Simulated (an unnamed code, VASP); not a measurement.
# One calculation of GaPH2, two programs

File INCAR:

```
ALGO = Normal
DIPOL = 0.5 0.5 0.501
EDIFF = 1E-6
ENCUT = 400
GGA = PE
GGA_COMPAT = False
IDIPOL = 3
ISIF = 2
ISMEAR = 0
IVDW = 12
LASPH = True
LCHARG = False
LDIPOL = True
LREAL = False
LWAVE = False
NBANDS = 18
NELM = 120
NELMDL = -8
PREC = Accurate
SIGMA = 0.02
```

Contents of KPOINTS:

```
k-points
0
Gamma
  9 9 1
```

File POSCAR:

```
GaPH2
1.0
    3.7230000000      0.0000000000      0.0000000000
   -1.8615000000      3.2242125783      0.0000000000
    0.0000000000      0.0000000000     32.0000000000
Ga P H
1 1 2
Direct
    0.3333333333      0.6666666667      0.5131332481
    0.6666666667      0.3333333333      0.4867726990
    0.3333333333      0.6666666667      0.5655702366
    0.6666666667      0.3333333333      0.4388827366
```

Input for the unnamed code:

```yaml
crystal:
  lattice:
    - [3.723, 0.0, 0.0]
    - [-1.8615, 3.2242125783, 0.0]
    - [0.0, 0.0, 32.0]
  atoms:
    - { symbol: Ga, position: [0.3333333333, 0.6666666667, 0.5131332481] }
    - { symbol: P, position: [0.6666666667, 0.3333333333, 0.486772699] }
    - { symbol: H, position: [0.3333333333, 0.6666666667, 0.5655702366] }
    - { symbol: H, position: [0.6666666667, 0.3333333333, 0.4388827366] }
  periodic: [true, true, false]
basis:
  ecutwfc: 420
kpoints:
  mp_grid: { grid: [9, 9, 1] }
hamiltonian:
  xc: pbe
  dispersion: d3bj
scf:
  occupations: { method: gaussian, width: 0.02 }
output:
  forces: true
  stress: true
  eigenvalues: true
```

Alike in both runs: task single point; functional PBE; dispersion D3(BJ); k mesh 9 × 9 × 1; occupations gaussian, width 0.02 eV; no spin polarisation.

|  | VASP | unnamed code |
| --- | --- | --- |
| version | VASP 6.6.1 | unnamed code |
| potentials or method | VASP PAW PBE potentials, release 64 (Ga_d, P, H), cutoff 400 eV | scalar-relativistic, plane waves, PAW |
| valence electrons in the cell | 20 | 20 |

|  | VASP | unnamed code | unnamed code less VASP |
| --- | --- | --- | --- |
| gap on the k mesh at the Fermi level (eV) | 2.90 | 2.89 | -0.012 |
| least direct gap on the mesh (eV) | 2.90 | 2.89 | -0.012 |
| rms of the force components (eV/Å) | 0.881 | 0.874 | -0.0065 |

Atom by atom the forces differ by 0.008 eV/Å (rms over components).

Cost of the runs:

- unnamed code: 6.2 s of wall time on 1 thread of an Arm Neoverse V2, started by `dft run input.yaml --threads 1 --pin off --max-ram 3072MiB --backend cpu --events-out ev --progress --plain --runs-dir out`.

Each time is that of a single run on a shared host, so it is rough. A time includes anything else that the run computed. The unnamed code was a development build.
